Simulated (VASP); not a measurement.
Input of a VASP 6.6.1 run:

The input INCAR:

```
  ALGO = Normal
  EDIFF = 1E-6
  ENCUT = 520
  GGA = PE
  GGA_COMPAT = F
  ISIF = 2
  ISMEAR = -1
  LASPH = T
  LCHARG = F
  LREAL = F
  LWAVE = F
  NBANDS = 84
  NELECT = 134.0
  NELM = 120
  PREC = Accurate
  SIGMA = 0.01
```

KPOINTS

```
k-points
0
Gamma
  1 1 1
```

File POSCAR:

```
TaSi10N16
1.0
    7.6633883300      0.0000000000      0.0000000000
   -3.8316941700      6.6366889800      0.0000000000
    0.0000000000      0.0000000000      5.8522780000
Si Ta N
10 1 16
Direct
    0.2286333851      0.8152944215      0.3866481176
    0.8342167135      0.6046985299      0.1244472009
    0.1727490117      0.4025242539      0.3788177597
    0.5944891184      0.7740920202      0.3754857950
    0.7792940506      0.1830441560      0.1244521699
    0.2286369867      0.8153005684      0.8622505752
    0.8169854705      0.5890171866      0.6244478351
    0.1727518144      0.4025342569      0.8701200134
    0.5944932298      0.7740935583      0.8734180652
    0.7607717752      0.1884695963      0.6244527848
    0.3967530122      0.2251910952      0.1244612715
    0.3355722445      0.6597568843      0.3690058415
    0.6941159295      0.3488062471      0.1244454550
    0.9650023930      0.6815001087      0.3760439604
    0.2896084720      0.9330826236      0.1244503707
    0.6723478688      0.7074084520      0.1244536190
    0.3064996644      0.2858676843      0.3828493402
    0.0340967895      0.3426962535      0.1244660698
    0.7086084427      0.0377556198      0.3721993556
    0.3355760733      0.6597661712      0.8799119621
    0.6740635810      0.3442250457      0.6244409878
    0.9650033461      0.6814993094      0.8728514375
    0.3062696755      0.9388199128      0.6244479720
    0.6772669011      0.7183664959      0.6244499503
    0.3064990232      0.2858703807      0.8660767466
    0.0268052449      0.3393975395      0.6244681550
    0.7086030147      0.0377545899      0.8767064413
```

Potentials or basis: VASP PAW PBE potentials, release 64 (Si, Ta_pv, N).

Run with:

```console
$ cat potpaw_PBE.64/Si/POTCAR potpaw_PBE.64/Ta_pv/POTCAR potpaw_PBE.64/N/POTCAR > POTCAR
$ mpirun -np 1 vasp_gam > vasp.out
```

Estimate the largest force.

0.181 eV/Å.

Forces on the atoms (eV/Å):
```
Si  -0.004  0.006 -0.025
Si  -0.020 -0.012  0.000
Si  -0.030  0.013  0.004
Si   0.014  0.005 -0.003
Si  -0.020 -0.005  0.000
Si  -0.005  0.006  0.025
Si  -0.015  0.032  0.000
Si  -0.030  0.013 -0.005
Si   0.014  0.005  0.003
Si   0.002 -0.027  0.000
Ta   0.147 -0.049  0.000
N   -0.013 -0.010  0.001
N    0.082  0.035  0.000
N    0.011  0.001 -0.002
N    0.012 -0.106  0.000
N    0.002 -0.003  0.000
N   -0.087  0.047  0.151
N    0.010  0.008  0.000
N   -0.001  0.005 -0.005
N   -0.013 -0.011 -0.001
N   -0.003  0.005  0.000
N    0.011  0.001  0.002
N    0.007 -0.005  0.000
N    0.006 -0.007  0.000
N   -0.087  0.048 -0.152
N    0.012  0.001  0.000
N   -0.001  0.006  0.005
```

Caveat: the k points lie up to 1.07 Å⁻¹ apart; the cell carries a net charge on a neutralising background, which shifts energy and pressure.

The PBE single point behind this (27 atoms in its input) took 24 s (wall time) on one MPI rank of AMD EPYC 9R45 (Zen 5). The host was shared with other jobs, which can slow a run.
